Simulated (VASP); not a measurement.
A run of VASP 6.6.1 is set up as follows.

The input INCAR:

```
SYSTEM = Ru2C5
PREC = Accurate
ENCUT = 600
EDIFF = 1E-6
ISMEAR = 0
SIGMA = 0.2
LREAL = .False.
LASPH = .True.
NELM = 120
ALGO = Normal
ISIF = 2
LWAVE = .False.
LCHARG = .False.
GGA = PE
NBANDS = 33
GGA_COMPAT = .False.
```

Contents of KPOINTS:

```
regular mesh
0
Gamma
  4 4 4
  0 0 0
```

File POSCAR:

```
Ru2C5
1.0
    6.5258501879      0.0000000000      0.0000000000
   -3.2629250939      5.6515520440      0.0000000000
    0.0000000000      0.0000000000      3.9009880646
Ru C
2 5
Direct
    0.3333333333      0.6666666667      0.0000000000
    0.6666666667      0.3333333333      0.0000000000
    0.3333333333      0.6666666667      0.5000000000
    0.6666666667      0.3333333333      0.5000000000
    0.4998340784      0.0000000000      0.0000000000
    0.0000000000      0.4998340784      0.0000000000
    0.5001659216      0.5001659216      0.0000000000
```

Potentials or basis: VASP PAW PBE potentials, release 64 (Ru_pv, C).

Run with:

```console
$ cat potpaw_PBE.64/Ru_pv/POTCAR potpaw_PBE.64/C/POTCAR > POTCAR
$ mpirun -np 1 vasp_std > vasp.out
```

(1) What does it give for the pressure?

(2) What does it give for the band gap on the k mesh?

Results:

(1) 0.1 GPa.

(2) zero (bands 24 and 25 overlap by 0.91 eV).

Caveat: the k points lie up to 0.40 Å⁻¹ apart, too coarse for converged energies and pressures of a metal.

Run time: the PBE single point behind this (7 atoms in its input) took 84 s of wall time on one MPI rank of Intel Xeon 8481C. The host was shared, so the time is rough.
